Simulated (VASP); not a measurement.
Runs of VASP 6.6.1 on Hf. The structure is that of space group Fm-3m (No. 225), or close to it. The cells are those of the table. This isn't the form of Hf at room conditions, which is hcp.

```tsv
cell	gap on the mesh (eV)	pressure (GPa)
a = 3.140 Å, angles 60.0°, 1 atom	none	3.1
a = 3.097 Å, angles 60.0°, 1 atom	none	8.1
a = 3.075 Å, angles 60.0°, 1 atom	none	10.9
a = 3.118 Å, angles 60.0°, 1 atom	none	(a)
```

Alike in all rows: task single point; level HSE06; potentials or basis VASP PAW PBE potentials, release 64 (Hf_pv); no spin polarisation; k mesh 6 × 6 × 6; cutoff (eV) 520; smearing fermi-dirac 0.05 eV.

**Question.** Fill in the values left out.

**Answer.** (a) 5.6.

Caveats: all runs use coarse meshes; the PAW data sets were made with another functional, which shifts forces and pressure a little; spin-orbit coupling is left out, which moves the levels of the heavy elements.

A k mesh can miss the band edges, and the runs leave out spin-orbit coupling on Hf.

A gap of «none» marks levels without a gap at the run's occupations.

Timing: 4 timed runs behind this (HSE06 single point) took 14 to 19 min of wall time each, on one MPI rank of AMD EPYC 7R43 (Zen 3). Launch command: `mpirun -np 1 vasp_std > vasp.out`. The hosts were shared with other jobs.
